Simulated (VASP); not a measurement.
Input of a VASP 6.6.1 run:

INCAR

```
SYSTEM = Fe
ALGO     = Normal         ! electronic algorithm
EDIFF    = 1E-6           ! SCF threshold, eV
ENCUT    = 600            ! plane-wave cutoff, eV
GGA      = PE             ! functional
GGA_COMPAT= .False.      
ISIF     = 2              ! what is computed and relaxed
ISMEAR   = -1             ! smearing method
ISPIN    = 2              ! spin polarisation
LASPH    = .True.         ! aspherical terms in the spheres
LCHARG   = .True.         ! write CHGCAR
LELF     = .True.         ! ELF
LMAXMIX  = 4              ! l up to which the mixer works
LORBIT   = 11             ! projections on sites
LREAL    = .False.        ! projectors in reciprocal space
LVHAR    = .True.       
LWAVE    = .False.        ! write WAVECAR
MAGMOM   = 4 -4           ! initial moments
NBANDS   = 19             ! bands
NELM     = 200            ! most SCF steps
PREC     = Accurate       ! precision mode
SIGMA    = 0.05           ! smearing width, eV
```

Contents of KPOINTS:

```
k-points
0
Gamma
  7 14 14
  0 0 0
```

Contents of POSCAR:

```
Fe
1.0
   -2.8820000000      2.8820000000      2.8820000000
    1.4410000000     -1.4410000000      1.4410000000
    1.4410000000      1.4410000000     -1.4410000000
Fe
2
Direct
    0.0000000000      0.0000000000      0.0000000000
    0.5000000000      0.0000000000      0.0000000000
```

Potentials or basis: VASP PAW PBE potentials, release 64 (Fe).

The run is started by

```bash
$ cat potpaw_PBE.64/Fe/POTCAR > POTCAR
$ mpirun -np 1 vasp_std > vasp.out
```

(1) Estimate the net moment.

(2) Predict the band gap on the k mesh.

## Answers

(1) 0.00 μB per cell.

(2) zero (filled and empty bands overlap).

Caveat: the antiferromagnetic order is the one typed at the start, and another may lie lower.

Time and hardware: the PBE single point behind this (2 atoms in its input) took 5 min of wall time on one MPI rank of virtual AMD Turin. The host was shared with other jobs.
